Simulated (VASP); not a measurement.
# Ta2AlF3: relaxation of cell and atoms with PBE

Ta2AlF3:

```
Ta Al F
1.0
     2.54807    1.47113    3.74622
    -2.54807    1.47113    3.74622
     0.00000   -2.94225    3.74622
Ta Al F
2 1 3
Cartesian
  0.0000 0.0000 9.8007
  0.0000 0.0000 1.4380
  0.0000 0.0000 5.6193
  0.0000 1.4711 3.7462
  -1.2740 -0.7356 3.7462
  1.2740 -0.7356 3.7462
```

The cell was generated, and may not be a known phase.

```yaml
Program: VASP 6.6.1
Task: relaxation of cell and atoms
Functional: PBE
Potentials_or_basis: VASP PAW PBE potentials, release 64 (Ta_pv, Al, F)
Cutoff: 600 eV
k_mesh: 6 × 6 × 6
Occupations: gaussian, width 0.1 eV
Spin: no spin polarisation
Dipole_correction: no
Further_INCAR_settings: ALGO = Normal; EDIFF = 1e-06; IBRION = 2; EDIFFG = -0.04; NSW = 90; ISIF = 3
```

```
Relaxed volume                        : 13.39 Å³/atom
Relaxed cell                          : a = 4.630 Å, b = 4.630 Å, c = 4.630 Å, α = 66.75°, β = 66.75°, γ = 66.75°
Space group after relaxing (to 0.1 Å) : R-3m (No. 166)
Energy gained by relaxing             : 34.9 meV/atom
Ionic steps                           : 10
Pressure after relaxing               : -0.2 GPa
Largest force after relaxing          : 0.034 eV/Å
Band gap on the k mesh                : zero (bands 23 and 24 overlap by 0.31 eV)
```

Forces on the atoms (eV/Å):
```
Ta   0.000  0.000 -0.034
Ta   0.000  0.000  0.034
Al   0.000  0.000  0.000
F    0.000  0.000  0.000
F    0.000  0.000  0.000
F    0.000  0.000  0.000
```

Stress tensor (GPa, compression positive):
```
-0.39  0.00  0.00
 0.00 -0.39  0.00
 0.00  0.00  0.13
```

The path:
| step | energy change (eV) | largest force (eV/Å) | pressure (GPa) | volume (Å³) |
| --- | --- | --- | --- | --- |
| 1 | 0.0000 | 0.8797 | -6.75 | 84.26 |
| 2 | -0.1595 | 0.1379 | 3.20 | 77.23 |
| 3 | -0.1725 | 0.3124 | 0.73 | 78.64 |
| 4 | -0.1792 | 0.0923 | -0.07 | 79.09 |
| 5 | -0.1793 | 0.0763 | -0.11 | 79.13 |
| 6 | -0.1839 | 0.0782 | -0.12 | 79.20 |
| 7 | -0.1949 | 0.1050 | -0.08 | 79.41 |
| 8 | -0.2045 | 0.1743 | 0.26 | 79.78 |
| 9 | -0.2072 | 0.1190 | 0.11 | 79.96 |
| 10 | -0.2096 | 0.0344 | -0.22 | 80.36 |

Final structure:
```
Ta Al F
1.0
     2.54711    1.47058    3.57580
    -2.54711    1.47058    3.57580
     0.00000   -2.94115    3.57580
Ta Al F
2 1 3
Direct
  0.85513 0.85513 0.85513
  0.14487 0.14487 0.14487
  0.50000 0.50000 0.50000
  0.50000 0.50000 0.00000
  0.00000 0.50000 0.50000
  0.50000 0.00000 0.50000
```

Levels at points of the mesh, in eV from the Fermi level:
```
           k point  band 21  band 22  band 23  band 24  band 25  band 26
(0.00, 0.00, 0.00)    -0.48    -0.48     0.18     0.18     1.14     1.14
(0.50, 0.00, 0.00)    -1.92    -0.73    -0.31     0.06     1.12     1.96
(0.50, 0.50, 0.00)    -1.44    -0.79    -0.22    -0.06     0.94     1.57
(0.50, 0.50, 0.50)    -1.74    -1.04     0.08     0.08     0.87     0.87
```

Wall time 10 min on 1 thread of Intel(R) Xeon(R) Platinum 8259CL CPU @ 2.50GHz (Skylake/Cascade Lake), with other jobs on the host, peak memory 0.3 GiB.

Caveat: spin-orbit coupling is left out, which moves the levels of the heavy elements.
